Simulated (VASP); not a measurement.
A run of VASP 6.6.1:

INCAR

```
ALGO     = Normal         # electronic algorithm
EDIFF    = 1E-6           # SCF threshold, eV
ENCUT    = 520            # plane-wave cutoff, eV
GGA      = PE             # functional
ISIF     = 2              # what is computed and relaxed
ISMEAR   = 0              # smearing method
ISPIN    = 2              # spin polarisation
LASPH    = True           # aspherical terms in the spheres
LCHARG   = True           # write CHGCAR
LELF     = True           # ELF
LMAXMIX  = 4              # l up to which the mixer works
LORBIT   = 11             # projections on sites
LREAL    = False          # projectors in reciprocal space
LVHAR    = True         
LWAVE    = False          # write WAVECAR
MAGMOM   = 0 0.77         # initial moments
NBANDS   = 16             # bands
NELM     = 150            # most SCF steps
PREC     = Accurate       # precision mode
SIGMA    = 0.1            # smearing width, eV
```

The input KPOINTS:

```
k-points
0
Gamma
  18 18 18
```

The input POSCAR:

```
AlFe
1.0
    2.8455875548      0.0000000000      0.0000000000
    0.0000000000      2.8455875548      0.0000000000
    0.0000000000      0.0000000000      2.9075692053
Al Fe
1 1
Direct
    0.0000000000      0.0000000000      0.0000000000
    0.5000000000      0.5000000000      0.5000000000
```

Potentials or basis: VASP PAW PBE potentials, release 64 (Al, Fe).

The run is started by

```bash
$ cat potpaw_PBE.64/Al/POTCAR potpaw_PBE.64/Fe/POTCAR > POTCAR
$ mpirun -np 1 vasp_std > vasp.out
```

Hardware: 1 thread of Intel(R) Xeon(R) 6975P-C (Granite Rapids), with other jobs on the host.

**Question.** Estimate the wall time of this run.

**Answer.** It took 110 s on 1 thread of Intel(R) Xeon(R) 6975P-C (Granite Rapids), on a shared host, peak memory 0.41 GiB. Counts: scf iterations 14, k points 550.
